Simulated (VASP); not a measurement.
Here is a VASP 6.6.1 calculation.

File INCAR:

```
SYSTEM = MoS2
PREC = Accurate
ENCUT = 520
EDIFF = 1E-6
ISMEAR = 0
SIGMA = 0.15
LREAL = .False.
LASPH = .True.
NELM = 60
ALGO = Normal
ISIF = 2
LWAVE = .False.
LCHARG = .False.
GGA = PS
IVDW = 12
NBANDS = 49
```

Contents of KPOINTS:

```
regular mesh
0
Gamma
  14 14 3
  0 0 0
```

Contents of POSCAR:

```
MoS2
1.0
   -1.5399048628     -2.6671934611      0.0000000000
    1.5399048628     -2.6671934611      0.0000000000
    0.0000000000     -0.4445322435     17.3911508613
Mo S
3 6
Direct
    0.3194472222      0.3194472222      0.1666333333
    0.6250027778      0.6250027778      0.4999666667
    0.9305583333      0.9305583333      0.8333000000
    0.9506226860      0.9506226860      0.5925277682
    0.2561782415      0.2561782415      0.9258611015
    0.6450671304      0.6450671304      0.2591944349
    0.9938273140      0.9938273140      0.0740722318
    0.2993828696      0.2993828696      0.4074055651
    0.6049384251      0.6049384251      0.7407388985
```

Potentials or basis: VASP PAW PBE potentials, release 64 (Mo_sv, S).

The run is started by

```console
$ cat potpaw_PBE.64/Mo_sv/POTCAR potpaw_PBE.64/S/POTCAR > POTCAR
$ mpirun -np 1 vasp_std > vasp.out
```

Task: Predict the band gap on the k mesh.

Result: Zero (bands 39 and 40 overlap by 0.56 eV).

Task: Predict the pressure.

Result: 0.2 GPa.

Forces in eV/Å, atoms in the order of the input:
```
Mo   0.000  0.139 -0.026
Mo   0.000  0.000  0.000
Mo   0.000 -0.139  0.026
S    0.000 -0.001 -0.004
S    0.000 -0.126 -0.137
S    0.000 -0.021  0.005
S    0.000  0.126  0.137
S    0.000  0.001  0.004
S    0.000  0.021 -0.005
```

Caveat: the PAW data sets were made with another functional, which shifts forces and pressure a little.

Time and hardware: the PBEsol+D3(BJ) single point behind this (9 atoms in its input) took 10 min of wall time on one MPI rank of AMD EPYC 9R45 (Zen 5). The host was shared, so the time is rough.
